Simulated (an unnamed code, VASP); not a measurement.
**Li: VASP beside the unnamed code**

```
Li
1.0
     0.00000    2.20200    2.31760
     2.20200    0.00000    2.31760
     2.20200    2.20200    0.00000
Li
1
Direct
  0.00000 0.00000 0.00000
```

Change from the starting cell: strain +0.0525 x Voigt [0, 0, 1, 0, 0, 0], atoms carried along.

Alike in both runs: task single point; functional r2SCAN; k mesh 18 × 18 × 18; occupations gaussian, width 0.15 eV; no spin polarisation.

|  | VASP | unnamed code |
| --- | --- | --- |
| version | VASP 6.6.1 | unnamed code |
| potentials or method | VASP PAW PBE potentials, release 64 (Li_sv) | scalar-relativistic, plane waves, PAW |
| plane-wave cutoff (eV) | 830 | 500 |
| valence electrons in the cell | 3 | 3 |

```csv
,VASP,unnamed code,unnamed code less VASP
gap on the k mesh at the Fermi level (eV),none,none,-
pressure (GPa),-0.9,-0.8,+0.12
"traceless stress, the component that is largest in VASP (GPa)",-0.26,-0.20,+0.054
```

VASP's potentials were made for PBE, not for r2SCAN. A gap of «none» marks a metal or a gap that the smearing closes. With one functional, cell and mesh, what is left measures potentials, basis and numerics.

Time and hardware:

- unnamed code: 8.3 s of wall time on 1 thread of an Arm Neoverse V1, started by `dft run input.yaml --threads 1 --pin off --max-ram 2560MiB --backend cpu --events-out ev --progress --plain --runs-dir out`.

Each time is that of a single run on a host shared with other jobs, which can slow it. A time includes anything else that the run computed. The unnamed code was a development build. These times show the scale of the cost.
